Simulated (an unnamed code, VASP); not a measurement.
**SiGe2 in VASP and in the unnamed code**

The input INCAR:

```
ALGO = Normal
EDIFF = 1E-7
EDIFFG = -0.01
ENCUT = 500
GGA = PE
GGA_COMPAT = F
IBRION = 2
ISIF = 3
ISMEAR = 0
LASPH = T
LCHARG = F
LREAL = F
LWAVE = F
NELM = 120
NELMIN = 4
NSW = 100
PREC = Accurate
SIGMA = 0.1
```

The input KPOINTS:

```
k-points
0
Gamma
  18 18 8
```

POSCAR

```
SiGe2
1.0
    2.9374052400      0.0000000000      0.0000000000
   -1.4687026200      2.5438675600      0.0000000000
    0.0000000000      0.0000000000      7.1951440100
Si Ge
1 2
Direct
    0.0000000000      0.0000000000      0.5000000000
    0.6666666700      0.3333333300      0.8333333300
    0.3333333300      0.6666666700      0.1666666700
```

Input for the unnamed code:

```yaml
crystal:
  lattice:
    - [2.93740524, 0.0, 0.0]
    - [-1.46870262, 2.54386756, 0.0]
    - [0.0, 0.0, 7.19514401]
  atoms:
    - { symbol: Si, position: [0.0, 0.0, 0.5] }
    - { symbol: Ge, position: [0.66666667, 0.33333333, 0.83333333] }
    - { symbol: Ge, position: [0.33333333, 0.66666667, 0.16666667] }
basis:
  ecutwfc: 420
kpoints:
  mp_grid: { grid: [18, 18, 8] }
hamiltonian:
  xc: pbe
scf:
  occupations: { method: gaussian, width: 0.1 }
output:
  forces: true
  stress: true
  eigenvalues: true
  write_density: true
  write_potential: true
  elf: true
  volumetric_format: npy
relax:
  adjacent_minimum: "off"
  f_tol: 0.01
  max_steps: 80
  cell: { stress_tol: 0.05 }
```

Alike in both runs: task relaxation of cell and atoms; functional PBE; k mesh 18 × 18 × 8; occupations gaussian, width 0.1 eV; no spin polarisation.

```csv
,VASP,unnamed code
version,VASP 6.6.1,unnamed code
potentials or method,"VASP PAW PBE potentials, release 64 (Si, Ge_d)","scalar-relativistic, plane waves, PAW"
plane-wave cutoff (eV),500,420
valence electrons in the cell,32,32
```

The unnamed code gave:

* gap on the k mesh at the Fermi level, each at its own relaxed structure (eV): none
* relaxed volume (Å³/atom): 19.04
* relaxed length of the cell vector where the two differ most in proportion (Å): 3.045

Question: Which values does VASP return?

Answer: gap on the k mesh at the Fermi level, each at its own relaxed structure (eV): none; relaxed volume (Å³/atom): 19.00; relaxed length of the cell vector where the two differ most in proportion (Å): 3.042.

A gap of «none» marks a metal or a gap that the smearing closes.

How long it took:

- unnamed code: 6.0 min of wall time on 1 thread of an AMD EPYC 7571, started by `dft run input.yaml --threads 1 --pin off --max-ram 2560MiB --backend cpu --events-out ev --progress --plain --runs-dir out`.

Each run was timed once on a host shared with other jobs, which can slow it. The unnamed code's time covers its whole relaxation, of 11 steps. The unnamed code was a development build. These times show the scale of the cost.
